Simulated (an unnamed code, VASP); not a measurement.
# One calculation of SiC, two programs

POSCAR

```
SiC
1.0
    0.0000000000      2.2501458830      2.2501458830
    2.2501458830      0.0000000000      2.2501458830
    2.2501458830      2.2501458830      0.0000000000
Si C
1 1
Direct
    0.0000000000      0.0000000000      0.0000000000
    0.2500000000      0.2500000000      0.2500000000
```

INCAR.step1

```
SYSTEM = SiC
  PREC = Accurate
  ENCUT = 520
  EDIFF = 1E-5
  ISMEAR = 0
  SIGMA = 0.01
  LREAL = .FALSE.
  LASPH = .TRUE.
  NELM = 80
  ALGO = Normal
  ISIF = 2
  LWAVE = .TRUE.
  GGA = PE
  NBANDS = 11
```

The input INCAR.step2:

```
SYSTEM = SiC
  PREC = Accurate
  ENCUT = 520
  EDIFF = 1E-7
  ISMEAR = 0
  SIGMA = 0.01
  LREAL = .FALSE.
  LASPH = .TRUE.
  NELM = 80
  ALGO = Normal
  ISIF = 2
  LWAVE = .FALSE.
  LCHARG = .TRUE.
  GGA = PE
  LHFCALC = .TRUE.
  HFSCREEN = 0.2079
  PRECFOCK = Normal
  LELF = .TRUE.
  LVHAR = .TRUE.
  ISTART = 1
  NBANDS = 11
```

File KPOINTS:

```
regular mesh
0
G
  8 8 8
  0 0 0
```

Input for the unnamed code:

```yaml
crystal:
  lattice:
    - [0.0, 2.250145883, 2.250145883]
    - [2.250145883, 0.0, 2.250145883]
    - [2.250145883, 2.250145883, 0.0]
  atoms:
    - { symbol: Si, position: [0.0, 0.0, 0.0] }
    - { symbol: C, position: [0.25, 0.25, 0.25] }
kpoints:
  mp_grid: { grid: [8, 8, 8] }
  band_path:
    path:
      - [0.0, 0.0, 0.0]
      - [-0.5, -0.5, 0.0]
      - [-0.375, -0.375, 0.25]
      - [-0.375, 0.0, 0.375]
      - [0.0, 0.0, 0.5]
      - [-0.5, -0.25, 0.25]
      - [0.0, 0.5, 0.5]
    npoints: 1
hamiltonian:
  xc: hse06
scf:
  occupations: { method: fixed }
  n_extra_bands: 4
output:
  forces: true
  stress: true
  eigenvalues: true
```

Change from the starting cell: hydrostatic strain +3.3%.

Alike in both runs: task single point; functional HSE06; k mesh 8 × 8 × 8; no spin polarisation.

|  | VASP | unnamed code |
| --- | --- | --- |
| version | VASP 6.6.1 | unnamed code |
| potentials or method | VASP PAW PBE potentials, release 64 (Si, C) | plane waves, PAW |
| plane-wave cutoff (eV) | 520 | 420 |
| occupations | gaussian, width 0.01 eV | fixed |
| valence electrons in the cell | 8 | 8 |

```tsv
	VASP	unnamed code	unnamed code less VASP
gap on the k mesh at the Fermi level (eV)	2.28	2.28	-0.004
pressure (GPa)	-19.8	-19.6	+0.27
```

The unnamed code's warnings: stress exchange threshold loose, stress scf threshold loose.

Time and hardware:

|  | unnamed code | VASP |
| --- | --- | --- |
| wall time | 11 s | not given |
| run on | 4 threads | 1 core |
| processor | not recorded | Intel Xeon 8259CL |
| launch command | `dft run input.yaml --threads 4 --pin off --max-ram 3686MiB --backend cpu --events-out ev --progress --plain --runs-dir out` | `mpirun -np 1 vasp_std > vasp.out` |

Each run was timed once on a shared host, so it is rough. A run may also have computed things that aren't shown. The unnamed code was a development build.
